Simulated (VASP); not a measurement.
# NbH2 (Fm-3m) in VASP: further runs

Runs on NbH2. Level: r2SCAN. Tasks: relaxation of the atoms.

Everything below comes from runs of VASP 6.6.1. Logs are shortened: lines on timing, memory, paths and dates and some standing lists are left out, and cuts for length are marked.

### 1 The cell of the first run

The structure is cubic, space group Fm-3m (No. 225). The conventional cell has a = 4.609 Å, b = 4.609 Å, c = 4.609 Å, α = 90.00°, β = 90.00°, γ = 90.00°. Nb (site symmetry m-3m) has 8 H at 2.00 Å within 2.6 Å. H (site symmetry -43m) has 4 Nb at 2.00 Å and 6 H at 2.30 Å within 2.6 Å.

### 2 Relaxation of the atoms, r2SCAN

Input file POSCAR:

```
NbH2
1.0
    0.0000000000      2.3042705400      2.3042705400
    2.3042705400      0.0000000000      2.3042705400
    2.3042705400      2.3042705400      0.0000000000
Nb H
1 2
Direct
    0.0000000000      0.0000000000      0.0000000000
    0.2500000000      0.2500000000      0.2500000000
    0.7500000000      0.7500000000      0.7500000000
```

Input file INCAR.step1:

```
SYSTEM = NbH2
  PREC = Accurate
  ENCUT = 520
  ISMEAR = -1
  SIGMA = 0.1
  LREAL = .FALSE.
  LASPH = .TRUE.
  NELM = 60
  GGA = PE
  ALGO = Normal
  EDIFF = 1E-4
  LWAVE = .TRUE.
  LCHARG = .FALSE.
```

Input file INCAR.step2:

```
SYSTEM = NbH2
  PREC = Accurate
  ENCUT = 520
  EDIFF = 1E-7
  ISMEAR = -1
  SIGMA = 0.1
  LREAL = .FALSE.
  LASPH = .TRUE.
  NELM = 60
  ALGO = Normal
  ISIF = 2
  LWAVE = .FALSE.
  LCHARG = .FALSE.
  METAGGA = R2SCAN
  LMIXTAU = .TRUE.
  IBRION = 2
  NSW = 50
  EDIFFG = -0.01
  ISTART = 1
```

Input file KPOINTS:

```
regular mesh
0
G
  13 13 13
  0 0 0
```

Potentials or basis: VASP PAW PBE potentials, release 64 (Nb_sv, H).

Run with:

```
cat potpaw_PBE.64/Nb_sv/POTCAR potpaw_PBE.64/H/POTCAR > POTCAR
cp INCAR.step1 INCAR
mpirun -np 1 vasp_std > vasp.out
cp INCAR.step2 INCAR
mpirun -np 1 vasp_std > vasp.out
```

OUTCAR:

```text
SYSTEM = NbH2
   PREC = Accurate
   ENCUT = 520
   EDIFF = 1E-7
   ISMEAR = -1
   LREAL = .FALSE.
   LASPH = .TRUE.
   NELM = 60
   ISIF = 2
   METAGGA = R2SCAN
   IBRION = 2
   NSW = 50
   EDIFFG = -0.01
   ISTART = 1

 ion  position               nearest neighbor table
   1  0.000  0.000  0.000-
   2  0.250  0.250  0.250-
   3  0.750  0.750  0.750-

  LATTYP: Found a face centered cubic cell.
 ALAT       =     4.6085410800

  Lattice vectors:

 A1 = (   0.0000000000,   2.3042705400,   2.3042705400)
 A2 = (   2.3042705400,   0.0000000000,   2.3042705400)
 A3 = (   2.3042705400,   2.3042705400,   0.0000000000)

Analysis of symmetry for initial positions (statically):
=====================================================================
 Subroutine PRICEL returns:
 Original cell was already a primitive cell.

 Routine SETGRP: Setting up the symmetry group for a
 face centered cubic supercell.

 Subroutine GETGRP returns: Found 48 space group operations
 (whereof 48 operations were pure point group operations)
 out of a pool of 48 trial point group operations.

The static configuration has the point symmetry O_h .

Analysis of symmetry for dynamics (positions and initial velocities):
=====================================================================
 Subroutine PRICEL returns:
 Original cell was already a primitive cell.

 Routine SETGRP: Setting up the symmetry group for a
 face centered cubic supercell.

 Subroutine GETGRP returns: Found 48 space group operations
 (whereof 48 operations were pure point group operations)
 out of a pool of 48 trial point group operations.

The dynamic configuration has the point symmetry O_h .

 Subroutine INISYM returns: Found 48 space group operations
 (whereof 48 operations are pure point group operations),
 and found     1 'primitive' translations

----------------------------------------------------------------------------------------

                                     Primitive cell

  volume of cell :      24.4698

  direct lattice vectors                    reciprocal lattice vectors
     0.000000000  2.304270540  2.304270540    -0.216988410  0.216988410  0.216988410
     2.304270540  0.000000000  2.304270540     0.216988410 -0.216988410  0.216988410
     2.304270540  2.304270540  0.000000000     0.216988410  0.216988410 -0.216988410

  length of vectors
     3.258730649  3.258730649  3.258730649     0.375834950  0.375834950  0.375834950

  position of ions in fractional coordinates (direct lattice)
     0.000000000  0.000000000  0.000000000
     0.250000000  0.250000000  0.250000000
     0.750000000  0.750000000  0.750000000

  ion indices of the primitive-cell ions
   primitive index   ion index
                 1           1
                 2           2
                 3           3

----------------------------------------------------------------------------------------

 KPOINTS: regular mesh

Automatic generation of k-mesh.
 Grid dimensions read from file:
 generate k-points for:   13   13   13

 Generating k-lattice:

  Cartesian coordinates                     Fractional coordinates (reciprocal lattice)
    -0.016691416  0.016691416  0.016691416     0.076923077  0.000000000  0.000000000
     0.016691416 -0.016691416  0.016691416     0.000000000  0.076923077  0.000000000
     0.016691416  0.016691416 -0.016691416     0.000000000  0.000000000  0.076923077

  Length of vectors
     0.028910381  0.028910381  0.028910381

  Shift w.r.t. Gamma in fractional coordinates (k-lattice)
     0.000000000  0.000000000  0.000000000

 Subroutine IBZKPT returns following result:
 ===========================================

 Found     84 irreducible k-points:

 Following reciprocal coordinates:
            Coordinates               Weight
  0.000000  0.000000  0.000000      1.000000
  0.076923  0.000000  0.000000      8.000000
  0.153846  0.000000  0.000000      8.000000
  0.230769  0.000000  0.000000      8.000000
  0.307692  0.000000  0.000000      8.000000
  0.384615  0.000000  0.000000      8.000000
[... 16 lines left out ...]
  0.384615  0.153846  0.000000     24.000000
  0.461538  0.153846  0.000000     24.000000
 [... further k-points ...]
   k-points           NKPTS =     84   k-points in BZ     NKDIM =     84   number of bands    NBANDS=     11
   number of dos      NEDOS =    301   number of ions     NIONS =      3
   total plane-waves  NPLWV =  13824
   dimension x,y,z NGX =    24 NGY =   24 NGZ =   24
   dimension x,y,z NGXF=    48 NGYF=   48 NGZF=   48
   ions per type =               1   2
   NGX,Y,Z   is equivalent  to a cutoff of  12.24, 12.24, 12.24 a.u.
   NGXF,Y,Z  is equivalent  to a cutoff of  24.49, 24.49, 24.49 a.u.
 SYSTEM =  NbH2
   PREC   = accura    normal or accurate (medium, high low for compatibility)
   ISTART =      1    job   : 0-new  1-cont  2-samecut
   ICHARG =      0    charge: 1-file 2-atom 10-const
   ISPIN  =      1    spin polarized calculation?
   LNONCOLLINEAR =      F non collinear calculations
   LSORBIT =      F    spin-orbit coupling
   LASPH  =      T    aspherical Exc in radial PAW
   ENCUT  =  520.0 eV  38.22 Ry    6.18 a.u.   6.06  6.06  6.06*2*pi/ulx,y,z
   NELM   =     60;   NELMIN=  2; NELMDL=  0     # of ELM steps
   EDIFF  = 0.1E-06   stopping-criterion for ELM
   LREAL  =      F    real-space projection
   EDIFFG = -.1E-01   stopping-criterion for IOM
   NSW    =     50    number of steps for IOM
   IBRION =      2    ionic relax: 0-MD 1-quasi-New 2-CG
   NFREE  =      1    steps in history (QN), initial steepest desc. (CG)
   ISIF   =      2    stress and relaxation
   ISYM   =      2    0-nonsym 1-usesym 2-fastsym
   POTIM  = 0.5000    time-step for ionic-motion
   TEBEG  =    0.0;   TEEND  =   0.0 temperature during run
   PSTRESS=    0.0 pullay stress
   NELECT =      15.0000    total number of electrons
   NUPDOWN=      -1.0000    fix difference up-down
   EMIN   =  10.00;   EMAX   =-10.00  energy-range for DOS
   EFERMI =   0.00;   METHOD = LEGACY
   ISMEAR =    -1;   SIGMA  =   0.10  broadening in eV -4-tet -1-fermi 0-gaus
   EFERMI_NEDOS =   21; number of points for ismear=-14 and -15
   IALGO  =     38    algorithm
   IMIX   =      4    mixing-type and parameters
     AMIX     =   0.40;   BMIX     =  1.00
     AMIX_MAG =   1.60;   BMIX_MAG =  1.00
  volume/ion in A,a.u.               =       8.16        55.04
  Fermi-wavevector in a.u.,A,eV,Ry     =   1.390684  2.628012 26.313694  1.934002
  Thomas-Fermi vector in A             =   2.514595
   LORBIT       =      0    0 simple, 1 ext, 2 COOP (PROOUT), +10 PAW based schemes
   METAGGA = R2SCAN    functional components
   LHFCALC =     F    Hartree Fock is set to
   AEXX    =    0.0000 exact exchange contribution
   IVDW    =     0    specifies the selected vdW correction
   LEPSILON=     F    determine dielectric tensor
   LRPA    =     F    only Hartree local field effects (RPA)
 conjugate gradient relaxation of ions
 non-spin polarized calculation
  energy-cutoff  :      520.00
  volume of cell :       24.47
 maximum number of plane-waves:       670
   NGX = 13   NGY = 13   NGZ = 13

 number of electron      15.0000003 magnetization

 Free energy of the ion-electron system (eV)
  ---------------------------------------------------
  ext. energy  EPLUGINS =         0.00000000
  ---------------------------------------------------
  free energy    TOTEN  =       -32.56121154 eV

  energy without entropy =      -32.52586609  energy(sigma->0) =      -32.54353882

 E-fermi :   9.7031     XC(G=0): -12.7717

 val. band max:        9.6972489368   @ k =   0.2308   0.1538   0.0000
 cond. band min:       9.7064834870   @ k =  -0.4615   0.2308   0.0000
 fundamental gap:      0.0092345502
 Fermi energy:         9.7030585686

 k-point     1 :       0.0000    0.0000    0.0000
  band No.  band energies     occupation
      1     -47.6809      2.00000
      2     -22.7487      2.00000
      3     -22.7487      2.00000
      4     -22.7487      2.00000
      5      -1.4751      2.00000
      6       8.2134      2.00000
      7       8.3530      2.00000
      8       8.3530      2.00000
      9       8.3530      2.00000
     10      10.9655      0.00001
     11      10.9655      0.00001

 k-point     2 :       0.0769    0.0000    0.0000
  band No.  band energies     occupation
      1     -47.6763      2.00000
      2     -22.7879      2.00000
      3     -22.7535      2.00000
      4     -22.7535      2.00000
      5      -1.3129      2.00000
      6       6.7533      2.00000
      7       8.4354      1.99999
      8       8.4354      1.99999
      9      10.0086      0.08998
     10      10.8993      0.00001
     11      10.8993      0.00001

 k-point     3 :       0.1538    0.0000    0.0000
  band No.  band energies     occupation
      1     -47.6635      2.00000
      2     -22.8950      2.00000
      3     -22.7666      2.00000
      4     -22.7666      2.00000
      5      -0.8579      2.00000
      6       5.4894      2.00000
      7       8.6322      1.99996
      8       8.6322      1.99996
      9      10.7855      0.00004
     10      10.7855      0.00004
     11      11.8197      0.00000
[... 267 lines left out ...]
 k-point    23 :       0.3846    0.1538    0.0000
  band No.  band energies     occupation
      1     -47.6106      2.00000
      2     -23.2342      2.00000
      3     -22.8733      2.00000
      4     -22.8554      2.00000
      5       1.1353      2.00000
      6       3.4585      2.00000
      7       8.0976      2.00000
      8       9.2509      1.97848
      9      11.0599      0.00000
     10      12.0994      0.00000
     11      15.8982      0.00000

 k-point    24 :       0.4615    0.1538    0.0000
  band No.  band energies     occupation
      1     -47.5981      2.00000
      2     -23.3183      2.00000
      3     -22.9053      2.00000
      4     -22.8611      2.00000
      5       1.3938      2.00000
      6       3.6187      2.00000
      7       7.8335      2.00000
      8       9.1331      1.99333
      9      11.9657      0.00000
     10      12.3716      0.00000
     11      15.8812      0.00000

 [... further k-points ...]

------------------------ aborting loop because EDIFF is reached ----------------------------------------

  FORCE on cell =-STRESS in cart. coord.  units (eV):
  Direction    XX          YY          ZZ          XY          YZ          ZX
  --------------------------------------------------------------------------------------
  -------------------------------------------------------------------------------------
  Total       -1.0782539     -1.0782539     -1.0782539     -0.0000000      0.0000000      0.0000000
  in kB      -70.5994338    -70.5994338    -70.5994338     -0.0000000      0.0000000      0.0000000
  external PRESSURE =     -70.5994338 kB  Pullay stress =       0.0000000 kB

 VOLUME and BASIS-vectors are now :
 -----------------------------------------------------------------------------
  energy-cutoff  :      520.00
  volume of cell :       24.47
      direct lattice vectors                 reciprocal lattice vectors
     0.000000000  2.304270540  2.304270540    -0.216988410  0.216988410  0.216988410
     2.304270540  0.000000000  2.304270540     0.216988410 -0.216988410  0.216988410
     2.304270540  2.304270540  0.000000000     0.216988410  0.216988410 -0.216988410

 POSITION                                       TOTAL-FORCE (eV/Angst)
 -----------------------------------------------------------------------------------
      0.00000      0.00000      0.00000         0.000000      0.000000      0.000000
      1.15214      1.15214      1.15214         0.000000      0.000000      0.000000
      3.45641      3.45641      3.45641        -0.000000     -0.000000     -0.000000
 -----------------------------------------------------------------------------------
    total drift:                               -0.000000      0.000000      0.000000

  FREE ENERGIE OF THE ION-ELECTRON SYSTEM (eV)
  ---------------------------------------------------
  free  energy   TOTEN  =       -32.5612115449 eV

  energy  without entropy=      -32.5258660862  energy(sigma->0) =      -32.54353882

 reached required accuracy - stopping structural energy minimisation
```

Run time: 56 s. Hardware: 1 thread of Intel Xeon Platinum 8259CL at 2.50GHz (Skylake/Cascade Lake), shared host; peak memory 0.16 GiB.

Results:

```yaml
Free_energy: -32.5612 eV
Pressure_after_relaxing: -7.1 GPa
Band_gap_on_the_k_mesh: zero (an odd number of electrons rules out a gap without spin polarisation)
```

Final structure:
```
Nb H
1.0
     0.00000    2.30427    2.30427
     2.30427    0.00000    2.30427
     2.30427    2.30427    0.00000
Nb H
1 2
Cartesian
  0.0000 0.0000 0.0000
  1.1521 1.1521 1.1521
  3.4564 3.4564 3.4564
```

Caveat: the relaxation stopped at its first step, so nothing moved; the PAW data sets were made with another functional, which shifts forces and pressure a little; an odd number of electrons without spin polarisation forces a metal; a magnetic or distorted state may lie lower.

### 3 Relaxation of the atoms, r2SCAN

This run uses another cell than the first one, of 8.31 Å³/atom.

Input file POSCAR:

```
NbH2
1.0
    0.0000000000      2.3189478200      2.3189478200
    2.3189478200      0.0000000000      2.3189478200
    2.3189478200      2.3189478200      0.0000000000
Nb H
1 2
Direct
    0.0000000000      0.0000000000      0.0000000000
    0.2500000000      0.2500000000      0.2500000000
    0.7500000000      0.7500000000      0.7500000000
```

Input file INCAR.step1:

```
  PREC = Accurate
  ENCUT = 520
  ISMEAR = -1
  SIGMA = 0.1
  LREAL = F
  LASPH = T
  NELM = 100
  GGA = PE
  ALGO = Normal
  EDIFF = 1E-4
  LWAVE = T
  LCHARG = F
```

Input file INCAR.step2:

```
  PREC = Accurate
  ENCUT = 520
  EDIFF = 1E-6
  ISMEAR = -1
  SIGMA = 0.1
  LREAL = F
  LASPH = T
  NELM = 100
  ALGO = Normal
  ISIF = 2
  LWAVE = F
  LCHARG = F
  METAGGA = R2SCAN
  LMIXTAU = T
  IBRION = 2
  NSW = 50
  EDIFFG = -0.01
  ISTART = 1
```

Input file KPOINTS:

```
regular mesh
0
Gamma
  13 13 13
```

Potentials or basis: VASP PAW PBE potentials, release 64 (Nb_sv, H).

Run with:

```
cat potpaw_PBE.64/Nb_sv/POTCAR potpaw_PBE.64/H/POTCAR > POTCAR
cp INCAR.step1 INCAR
mpirun -np 1 vasp_std > vasp.out
cp INCAR.step2 INCAR
mpirun -np 1 vasp_std > vasp.out
```

It took 50 s on 1 thread of Intel Xeon Platinum 8259CL at 2.50GHz (Skylake/Cascade Lake), shared host; peak memory 0.16 GiB.

The run converged. Its results:

| Property | Result |
| --- | --- |
| Free energy | -32.5367 eV |
| Pressure after relaxing | -9.9 GPa |
| Band gap on the k mesh | zero (an odd number of electrons rules out a gap without spin polarisation) |

Final structure:
```xyz
3
Lattice="0.0000 2.3189 2.3189 2.3189 0.0000 2.3189 2.3189 2.3189 0.0000" Properties=species:S:1:pos:R:3 pbc="T T T"
Nb    0.0000    0.0000    0.0000
H     1.1595    1.1595    1.1595
H     3.4784    3.4784    3.4784
```

Levels at points of the mesh, in eV from the Fermi level:
```tsv
k point	band 5	band 6	band 7	band 8	band 9	band 10	band 11
(0.00, 0.00, 0.00)	-11.07	-1.46	-1.32	-1.32	-1.32	1.23	1.23
```

Caveat: the relaxation stopped at its first step, so nothing moved; the PAW data sets were made with another functional, which shifts forces and pressure a little; an odd number of electrons without spin polarisation forces a metal; a magnetic or distorted state may lie lower.
